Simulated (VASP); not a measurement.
# FrCl (Fm-3m) in VASP: a series of runs, part 2 of 2

VASP 6.6.1. Earlier steps stand in the parts before.

## (5) Single point, PBE (59.61 Å³/atom)

This run uses another cell than the first one, of 59.61 Å³/atom.

File INCAR:

```
  PREC = Accurate
  ENCUT = 500
  EDIFF = 1E-6
  ISMEAR = 0
  SIGMA = 0.05
  LREAL = False
  LASPH = True
  NELM = 120
  ALGO = Normal
  ISIF = 2
  LWAVE = False
  LCHARG = True
  GGA = PE
  LELF = True
  LVHAR = True
  NBANDS = 15
  GGA_COMPAT = False
```

File KPOINTS:

```
Automatic mesh
0
Gamma
  4 4 4
```

File POSCAR:

```
FrCl
1.0
    0.0000000000      3.9063395765      3.9063395765
    3.9063395765      0.0000000000      3.9063395765
    3.9063395765      3.9063395765      0.0000000000
Fr Cl
1 1
Direct
    0.5000000000      0.5000000000      0.5000000000
    0.0000000000      0.0000000000      0.0000000000
```

Potentials or basis: VASP PAW PBE potentials, release 64 (Fr_sv, Cl).

On the command line:

```
cat potpaw_PBE.64/Fr_sv/POTCAR potpaw_PBE.64/Cl/POTCAR > POTCAR
mpirun -np 1 vasp_std > vasp.out
```

OUTCAR:

```text
PREC = Accurate
   ENCUT = 500
   EDIFF = 1E-6
   ISMEAR = 0
   LREAL = False
   LASPH = True
   NELM = 120
   ISIF = 2
   GGA = PE

 ion  position               nearest neighbor table
   1  0.500  0.500  0.500-
   2  0.000  0.000  0.000-

  LATTYP: Found a face centered cubic cell.
 ALAT       =     7.8126791530

  Lattice vectors:

 A1 = (   0.0000000000,   3.9063395765,   3.9063395765)
 A2 = (   3.9063395765,   0.0000000000,   3.9063395765)
 A3 = (   3.9063395765,   3.9063395765,   0.0000000000)

Analysis of symmetry for initial positions (statically):
=====================================================================
 Subroutine PRICEL returns:
 Original cell was already a primitive cell.

 Routine SETGRP: Setting up the symmetry group for a
 face centered cubic supercell.

 Subroutine GETGRP returns: Found 48 space group operations
 (whereof 48 operations were pure point group operations)
 out of a pool of 48 trial point group operations.

The static configuration has the point symmetry O_h .

Analysis of symmetry for dynamics (positions and initial velocities):
=====================================================================
 Subroutine PRICEL returns:
 Original cell was already a primitive cell.

 Routine SETGRP: Setting up the symmetry group for a
 face centered cubic supercell.

 Subroutine GETGRP returns: Found 48 space group operations
 (whereof 48 operations were pure point group operations)
 out of a pool of 48 trial point group operations.

The dynamic configuration has the point symmetry O_h .

 Subroutine INISYM returns: Found 48 space group operations
 (whereof 48 operations are pure point group operations),
 and found     1 'primitive' translations

----------------------------------------------------------------------------------------

[... 101 lines left out ...]
   LHFCALC =     F    Hartree Fock is set to
   AEXX    =    0.0000 exact exchange contribution
   IVDW    =     0    specifies the selected vdW correction
   LEPSILON=     F    determine dielectric tensor
   LRPA    =     F    only Hartree local field effects (RPA)
 non-spin polarized calculation
 Gauss-broadening in eV      SIGMA  =   0.05
  energy-cutoff  :      500.00
  volume of cell :      119.22
 maximum number of plane-waves:      3042
   NGX = 21   NGY = 21   NGZ = 21

 number of electron      16.0000001 magnetization

 Free energy of the ion-electron system (eV)
  ---------------------------------------------------
  ext. energy  EPLUGINS =         0.00000000
  ---------------------------------------------------
  free energy    TOTEN  =        -6.21881799 eV

  energy without entropy =       -6.21881799  energy(sigma->0) =       -6.21881799

 E-fermi :  -1.9849     XC(G=0):  -6.2034

 val. band max:       -2.2065253461   @ k =   0.0000   0.0000   0.0000
 cond. band min:       1.5956569038   @ k =   0.0000   0.0000   0.0000
 fundamental gap:      3.8021822498
 Fermi energy:        -1.9848584397

 k-point     1 :       0.0000    0.0000    0.0000
  band No.  band energies     occupation
      1     -23.8412      2.00000
      2     -13.9394      2.00000
      3      -7.5340      2.00000
      4      -7.5340      2.00000
      5      -7.5340      2.00000
      6      -2.2065      2.00000
      7      -2.2065      2.00000
      8      -2.2065      2.00000
      9       1.5957      0.00000
     10       4.5815      0.00000
     11       4.5815      0.00000
     12       4.5815      0.00000
     13       5.4434      0.00000
     14       5.4434      0.00000
[... 113 lines left out ...]
      2     -13.9358      2.00000
      3      -7.6764      2.00000
      4      -7.6764      2.00000
      5      -7.5673      2.00000
      6      -2.4142      2.00000
      7      -2.2372      2.00000
      8      -2.2372      2.00000
      9       4.2431      0.00000
     10       4.2431      0.00000
     11       4.9313      0.00000
     12       5.0213      0.00000
     13       6.7891      0.00000
     14       7.2267      0.00000
     15       7.8023      0.00000

------------------------ aborting loop because EDIFF is reached ----------------------------------------

  FORCE on cell =-STRESS in cart. coord.  units (eV):
  Direction    XX          YY          ZZ          XY          YZ          ZX
  --------------------------------------------------------------------------------------
  -------------------------------------------------------------------------------------
  Total       -1.1289438     -1.1289438     -1.1289438      0.0000000      0.0000000      0.0000000
  in kB      -15.1720036    -15.1720036    -15.1720036      0.0000000      0.0000000      0.0000000
  external PRESSURE =     -15.1720036 kB  Pullay stress =       0.0000000 kB

 VOLUME and BASIS-vectors are now :
 -----------------------------------------------------------------------------
  energy-cutoff  :      500.00
  volume of cell :      119.22
      direct lattice vectors                 reciprocal lattice vectors
     0.000000000  3.906339577  3.906339577    -0.127997065  0.127997065  0.127997065
     3.906339577  0.000000000  3.906339577     0.127997065 -0.127997065  0.127997065
     3.906339577  3.906339577  0.000000000     0.127997065  0.127997065 -0.127997065

 POSITION                                       TOTAL-FORCE (eV/Angst)
 -----------------------------------------------------------------------------------
      3.90634      3.90634      3.90634        -0.000000     -0.000000     -0.000000
      0.00000      0.00000      0.00000         0.000000      0.000000      0.000000
 -----------------------------------------------------------------------------------
    total drift:                                0.000000     -0.000000     -0.000000

  FREE ENERGIE OF THE ION-ELECTRON SYSTEM (eV)
  ---------------------------------------------------
  free  energy   TOTEN  =        -6.2188179933 eV

  energy  without entropy=       -6.2188179933  energy(sigma->0) =       -6.21881799
```

OSZICAR:

```text
N       E                     dE             d eps       ncg     rms          rms(c)
DAV:   1     0.928251189951E+02    0.92825E+02   -0.56399E+03   240   0.810E+02
DAV:   2     0.298972664932E+01   -0.89835E+02   -0.80022E+02   402   0.150E+02
DAV:   3    -0.663099955758E+01   -0.96207E+01   -0.95685E+01   296   0.535E+01
DAV:   4    -0.688832199799E+01   -0.25732E+00   -0.25725E+00   374   0.824E+00
DAV:   5    -0.689157407676E+01   -0.32521E-02   -0.32520E-02   365   0.882E-01    0.270E+00
DAV:   6    -0.627545599872E+01    0.61612E+00   -0.84492E-01   303   0.405E+00    0.188E+00
DAV:   7    -0.620131555681E+01    0.74140E-01   -0.23981E-01   310   0.206E+00    0.125E+00
DAV:   8    -0.621226189217E+01   -0.10946E-01   -0.23299E-02   298   0.896E-01    0.248E-01
DAV:   9    -0.621697277808E+01   -0.47109E-02   -0.74627E-03   275   0.438E-01    0.206E-01
DAV:  10    -0.621867282602E+01   -0.17000E-02   -0.12893E-03   301   0.220E-01    0.701E-02
DAV:  11    -0.621879171845E+01   -0.11889E-03   -0.13127E-04   303   0.705E-02    0.326E-02
DAV:  12    -0.621881797346E+01   -0.26255E-04   -0.29879E-05   284   0.406E-02    0.568E-03
DAV:  13    -0.621881799329E+01   -0.19830E-07   -0.15589E-06   323   0.664E-03
   1 F= -.62188180E+01 E0= -.62188180E+01  d E =-.884223E-11
```

Wall time 53 s (1 thread of Intel Xeon 8259CL, shared host); peak memory 0.25 GiB.

What came out:

| Property | Result |
| --- | --- |
| Free energy | -6.2188 eV |
| Pressure | -1.5 GPa |
| Band gap on the k mesh | 3.80 eV |

Levels at points of the mesh, in eV from the valence-band top:
| k point | band 4 | band 5 | band 6 | band 7 | band 8 | band 9 | band 10 | band 11 | band 12 | band 13 |
| --- | --- | --- | --- | --- | --- | --- | --- | --- | --- | --- |
| (0.00, 0.00, 0.00) | -5.33 | -5.33 | 0.00 | 0.00 | 0.00 | 3.80 | 6.79 | 6.79 | 6.79 | 7.65 |
| (0.50, 0.00, 0.00) | -5.34 | -5.34 | -0.38 | -0.16 | -0.16 | 5.92 | 6.86 | 7.94 | 7.94 | 9.08 |
| (0.50, 0.50, 0.00) | -5.41 | -5.41 | -0.04 | -0.01 | -0.01 | 5.52 | 6.09 | 7.78 | 8.23 | 8.51 |

Caveat: spin-orbit coupling is left out, which moves the levels of the heavy elements.

## (6) Single point, PBE (45.32 Å³/atom)

This run uses another cell than the first one, of 45.32 Å³/atom.

File INCAR:

```
PREC     = Accurate       # precision mode
ENCUT    = 500            # plane-wave cutoff, eV
EDIFF    = 1E-6           # SCF threshold, eV
ISMEAR   = 0              # smearing method
SIGMA    = 0.05           # smearing width, eV
LREAL    = F              # projectors in reciprocal space
LASPH    = T              # aspherical terms in the spheres
NELM     = 120            # most SCF steps
ALGO     = Normal         # electronic algorithm
ISIF     = 2              # what is computed and relaxed
LWAVE    = F              # write WAVECAR
LCHARG   = F              # write CHGCAR
GGA      = PE             # functional
NBANDS   = 15             # bands
GGA_COMPAT= F
```

File KPOINTS:

```
regular mesh
0
Gamma
  6 6 6
```

File POSCAR:

```
FrCl
1.0
    0.0000000000      3.5654194202      3.5654194202
    3.5654194202      0.0000000000      3.5654194202
    3.5654194202      3.5654194202      0.0000000000
Fr Cl
1 1
Direct
    0.5000000000      0.5000000000      0.5000000000
    0.0000000000      0.0000000000      0.0000000000
```

Potentials or basis: VASP PAW PBE potentials, release 64 (Fr_sv, Cl).

On the command line:

```
cat potpaw_PBE.64/Fr_sv/POTCAR potpaw_PBE.64/Cl/POTCAR > POTCAR
mpirun -np 1 vasp_std > vasp.out
```

OUTCAR:

```text
PREC = Accurate
   ENCUT = 500
   EDIFF = 1E-6
   ISMEAR = 0
   LREAL = F
   LASPH = T
   NELM = 120
   ISIF = 2
   GGA = PE

 ion  position               nearest neighbor table
   1  0.500  0.500  0.500-
   2  0.000  0.000  0.000-

  LATTYP: Found a face centered cubic cell.
 ALAT       =     7.1308388404

  Lattice vectors:

 A1 = (   0.0000000000,   3.5654194202,   3.5654194202)
 A2 = (   3.5654194202,   0.0000000000,   3.5654194202)
 A3 = (   3.5654194202,   3.5654194202,   0.0000000000)

Analysis of symmetry for initial positions (statically):
=====================================================================
 Subroutine PRICEL returns:
 Original cell was already a primitive cell.

 Routine SETGRP: Setting up the symmetry group for a
 face centered cubic supercell.

 Subroutine GETGRP returns: Found 48 space group operations
 (whereof 48 operations were pure point group operations)
 out of a pool of 48 trial point group operations.

The static configuration has the point symmetry O_h .

Analysis of symmetry for dynamics (positions and initial velocities):
=====================================================================
 Subroutine PRICEL returns:
 Original cell was already a primitive cell.

 Routine SETGRP: Setting up the symmetry group for a
 face centered cubic supercell.

 Subroutine GETGRP returns: Found 48 space group operations
 (whereof 48 operations were pure point group operations)
 out of a pool of 48 trial point group operations.

The dynamic configuration has the point symmetry O_h .

 Subroutine INISYM returns: Found 48 space group operations
 (whereof 48 operations are pure point group operations),
 and found     1 'primitive' translations

----------------------------------------------------------------------------------------
[... 109 lines left out ...]
   GGA     = PE    functional components
   LHFCALC =     F    Hartree Fock is set to
   AEXX    =    0.0000 exact exchange contribution
   IVDW    =     0    specifies the selected vdW correction
   LEPSILON=     F    determine dielectric tensor
   LRPA    =     F    only Hartree local field effects (RPA)
 non-spin polarized calculation
 Gauss-broadening in eV      SIGMA  =   0.05
  energy-cutoff  :      500.00
  volume of cell :       90.65
 maximum number of plane-waves:      2332
 NGX is ok and might be reduce to    40
   NGX = 19   NGY = 19   NGZ = 19

 number of electron      15.9999998 magnetization

 Free energy of the ion-electron system (eV)
  ---------------------------------------------------
  ext. energy  EPLUGINS =         0.00000000
  ---------------------------------------------------
  free energy    TOTEN  =        -6.35970939 eV

  energy without entropy =       -6.35970939  energy(sigma->0) =       -6.35970939

 E-fermi :  -0.8732     XC(G=0):  -7.2571

 val. band max:       -1.1813224441   @ k =   0.5000   0.5000   0.0000
 cond. band min:       3.0997325249   @ k =   0.0000   0.0000   0.0000
 fundamental gap:      4.2810549690
 Fermi energy:        -0.8732267978

 k-point     1 :       0.0000    0.0000    0.0000
  band No.  band energies     occupation
      1     -22.2511      2.00000
      2     -13.2285      2.00000
      3      -5.9461      2.00000
      4      -5.9461      2.00000
      5      -5.9461      2.00000
      6      -1.3508      2.00000
      7      -1.3508      2.00000
      8      -1.3508      2.00000
      9       3.0997      0.00000
     10       5.8064      0.00000
     11       5.8064      0.00000
     12       5.8064      0.00000
     13       6.8741      0.00000
     14       6.8741      0.00000
[... 257 lines left out ...]
      2     -13.2333      2.00000
      3      -6.4225      2.00000
      4      -6.2572      2.00000
      5      -6.0345      2.00000
      6      -1.6338      2.00000
      7      -1.2578      2.00000
      8      -1.2144      2.00000
      9       4.8478      0.00000
     10       6.4607      0.00000
     11       6.4833      0.00000
     12       7.6367      0.00000
     13       8.6499      0.00000
     14       9.5519      0.00000
     15       9.9257      0.00000

------------------------ aborting loop because EDIFF is reached ----------------------------------------

  FORCE on cell =-STRESS in cart. coord.  units (eV):
  Direction    XX          YY          ZZ          XY          YZ          ZX
  --------------------------------------------------------------------------------------
  -------------------------------------------------------------------------------------
  Total        0.2851160      0.2851160      0.2851160      0.0000000     -0.0000000      0.0000000
  in kB        5.0393010      5.0393010      5.0393010      0.0000000     -0.0000000      0.0000000
  external PRESSURE =       5.0393010 kB  Pullay stress =       0.0000000 kB

 VOLUME and BASIS-vectors are now :
 -----------------------------------------------------------------------------
  energy-cutoff  :      500.00
  volume of cell :       90.65
      direct lattice vectors                 reciprocal lattice vectors
     0.000000000  3.565419420  3.565419420    -0.140235956  0.140235956  0.140235956
     3.565419420  0.000000000  3.565419420     0.140235956 -0.140235956  0.140235956
     3.565419420  3.565419420  0.000000000     0.140235956  0.140235956 -0.140235956

 POSITION                                       TOTAL-FORCE (eV/Angst)
 -----------------------------------------------------------------------------------
      3.56542      3.56542      3.56542         0.000000      0.000000     -0.000000
      0.00000      0.00000      0.00000        -0.000000     -0.000000      0.000000
 -----------------------------------------------------------------------------------
    total drift:                                0.000000     -0.000000     -0.000000

  FREE ENERGIE OF THE ION-ELECTRON SYSTEM (eV)
  ---------------------------------------------------
  free  energy   TOTEN  =        -6.3597093919 eV

  energy  without entropy=       -6.3597093919  energy(sigma->0) =       -6.35970939
```

OSZICAR:

```text
N       E                     dE             d eps       ncg     rms          rms(c)
DAV:   1     0.914201726836E+02    0.91420E+02   -0.56245E+03   480   0.818E+02
DAV:   2     0.118579207850E+01   -0.90234E+02   -0.80412E+02   786   0.166E+02
DAV:   3    -0.671926706756E+01   -0.79051E+01   -0.78430E+01   641   0.507E+01
DAV:   4    -0.685202806749E+01   -0.13276E+00   -0.13272E+00   742   0.676E+00
DAV:   5    -0.685578094438E+01   -0.37529E-02   -0.37528E-02   743   0.880E-01    0.304E+00
DAV:   6    -0.638050235503E+01    0.47528E+00   -0.64698E-01   585   0.438E+00    0.181E+00
DAV:   7    -0.634206934894E+01    0.38433E-01   -0.21128E-01   592   0.224E+00    0.156E+00
DAV:   8    -0.635213456842E+01   -0.10065E-01   -0.17262E-02   614   0.745E-01    0.589E-01
DAV:   9    -0.635826253760E+01   -0.61280E-02   -0.59177E-03   515   0.501E-01    0.170E-01
DAV:  10    -0.635918286024E+01   -0.92032E-03   -0.55664E-04   663   0.136E-01    0.101E-01
DAV:  11    -0.635969116747E+01   -0.50831E-03   -0.43923E-04   522   0.136E-01    0.309E-02
DAV:  12    -0.635970614286E+01   -0.14975E-04   -0.14886E-05   699   0.250E-02    0.781E-03
DAV:  13    -0.635970899116E+01   -0.28483E-05   -0.25346E-06   528   0.116E-02    0.585E-03
DAV:  14    -0.635970939192E+01   -0.40076E-06   -0.19752E-07   478   0.323E-03
   1 F= -.63597094E+01 E0= -.63597094E+01  d E =-.126935E-19
```

Run time: 84 s. Hardware: 1 thread of Intel Xeon 8259CL, shared host; peak memory 0.25 GiB.

Results:

```
Free energy            : -6.3597 eV
Pressure               : 0.5 GPa
Band gap on the k mesh : 4.28 eV (least direct gap 4.45 eV)
```

Caveat: spin-orbit coupling is left out, which moves the levels of the heavy elements. A k mesh can miss the band edges.

## (7) The runs side by side

| cell | k mesh | gap on the mesh (eV) | pressure (GPa) |
| --- | --- | --- | --- |
| a = 5.339 Å, angles 60.0°, 2 atoms | 4 × 4 × 4 | 4.02 | -1.1 |
| a = 5.431 Å, angles 60.0°, 2 atoms | 4 × 4 × 4 | 3.91 | -1.4 |
| a = 5.543 Å, angles 60.0°, 2 atoms | 4 × 4 × 4 | 3.78 | -1.5 |
| a = 5.524 Å, angles 60.0°, 2 atoms | 4 × 4 × 4 | 3.80 | -1.5 |
| a = 5.042 Å, angles 60.0°, 2 atoms | 6 × 6 × 6 | 4.28 | 0.5 |

Alike in all rows: task single point; level PBE; potentials or basis VASP PAW PBE potentials, release 64 (Fr_sv, Cl); no spin polarisation; cutoff (eV) 500; smearing gaussian 0.05 eV.

Caveats: spin-orbit coupling is left out, which moves the levels of the heavy elements.

Absolute energies hang on the potentials; compare differences alone.
